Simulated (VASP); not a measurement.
H18C8N4O5: single point with PBE+D3(BJ)

The system is H18C8N4O5.

```xyz
35
Lattice="5.1590 -2.4443 0.0135 5.1590 2.4443 0.0135 -0.1916 0.0000 11.5142" Properties=species:S:1:pos:R:3 pbc="T T T"
H     5.4618   -1.0447    8.8545
H     4.6646   -1.0447    2.6867
H     4.8339   -2.1916    6.9563
H     5.2926   -2.1916    4.5850
H     1.1892    0.2173   10.8891
H     8.9372    0.2173    0.6521
H     6.5952    1.3234    9.9854
H     3.5313    1.3234    1.5558
H     2.2284    0.3335    9.5382
H     7.8980    0.3335    2.0030
H     6.4116    0.9845    6.1183
H     3.7148    0.9845    5.4229
H     7.0993    0.7463    7.7401
H     3.0271    0.7463    3.8011
H     2.1688   -0.1495    6.8852
H     7.9576   -0.1495    4.6560
H     5.7701   -0.3709    0.4813
H     4.3563   -0.3709   11.0600
C     9.1625   -0.0492    9.5662
C     0.9639   -0.0492    1.9750
C     5.3813   -2.1282    8.9952
C     4.7451   -2.1282    2.5461
C     5.3368    2.0168    7.6681
C     4.7896    2.0168    3.8732
C     6.6183    1.4771    7.0769
C     3.5081    1.4771    4.4644
N     3.4855    1.3700    8.9117
N     6.6409    1.3700    2.6295
N     1.3208   -0.1006    9.8925
N     8.8056   -0.1006    1.6488
O     4.4239    0.9098    7.9213
O     5.7025    0.9098    3.6199
O     8.5906    0.5922   10.5138
O     1.5358    0.5922    1.0274
O     5.1590    0.2473    0.0135
```

```yaml
Program: VASP 6.6.1
Task: single point
Functional: PBE
Dispersion: D3(BJ)
Potentials_or_basis: VASP PAW PBE potentials, release 64 (H, C, N, O)
Cutoff: 520 eV
k_mesh: 4 × 4 × 2
Occupations: gaussian, width 0.1 eV
Spin: no spin polarisation
```

* Pressure: 0.2 GPa
* Largest force: 0.302 eV/Å
* Band gap on the k mesh: 3.69 eV (least direct gap 3.78 eV)
* Dispersion energy per atom: -0.064 eV

Forces on the atoms (eV/Å):
```
H   -0.002  0.015 -0.005
H    0.002  0.015  0.005
H   -0.010  0.013 -0.016
H    0.010  0.013  0.016
H    0.000  0.006  0.024
H    0.000  0.006 -0.024
H   -0.004  0.011  0.003
H    0.004  0.011 -0.003
H    0.005  0.011 -0.005
H   -0.005  0.011  0.005
H   -0.004 -0.012 -0.018
H    0.004 -0.012  0.018
H    0.010 -0.018  0.013
H   -0.010 -0.018 -0.013
H    0.015  0.020 -0.003
H   -0.015  0.020  0.003
H    0.087 -0.038  0.066
H   -0.087 -0.038 -0.066
C    0.131 -0.085 -0.170
C   -0.131 -0.085  0.170
C    0.017  0.022  0.003
C   -0.017  0.022 -0.003
C    0.072  0.085 -0.045
C   -0.072  0.085  0.045
C    0.011 -0.004 -0.002
C   -0.011 -0.004  0.002
N   -0.117 -0.025  0.061
N    0.117 -0.025 -0.061
N    0.032 -0.033  0.013
N   -0.032 -0.033 -0.013
O   -0.004 -0.153 -0.063
O    0.004 -0.153  0.063
O   -0.116  0.151  0.234
O    0.116  0.151 -0.234
O    0.000  0.064  0.000
```

Stress tensor (GPa, compression positive):
```
 0.22  0.00 -0.16
 0.00  0.13  0.00
-0.16  0.00  0.24
```

Levels at points of the mesh, in eV from the valence-band top:
```csv
k point,band 46,band 47,band 48,band 49,band 50,band 51,band 52,band 53,band 54,band 55
"(0.00, 0.00, 0.00)",-1.75,-1.29,-1.26,-0.19,-0.14,3.77,3.89,4.64,4.96,5.43
"(0.50, 0.00, 0.00)",-1.76,-1.29,-1.07,-0.15,-0.05,3.98,4.34,5.19,5.46,5.74
"(0.50, 0.50, 0.00)",-1.77,-1.14,-1.04,-0.13,-0.10,4.15,4.22,4.85,5.26,5.40
"(0.00, 0.00, 0.50)",-1.76,-1.29,-1.27,-0.22,-0.09,3.69,3.91,4.74,4.91,5.65
"(0.50, 0.00, 0.50)",-1.76,-1.29,-1.08,-0.18,0.00,3.95,4.34,5.20,5.49,5.69
"(0.50, 0.50, 0.50)",-1.79,-1.12,-1.07,-0.16,-0.06,4.06,4.25,4.88,5.25,5.42
```

Wall time 9.8 min on 1 thread of Intel(R) Xeon(R) Platinum 8488C (Sapphire Rapids), on a shared host, peak memory 0.48 GiB.

A k mesh can miss the band edges.
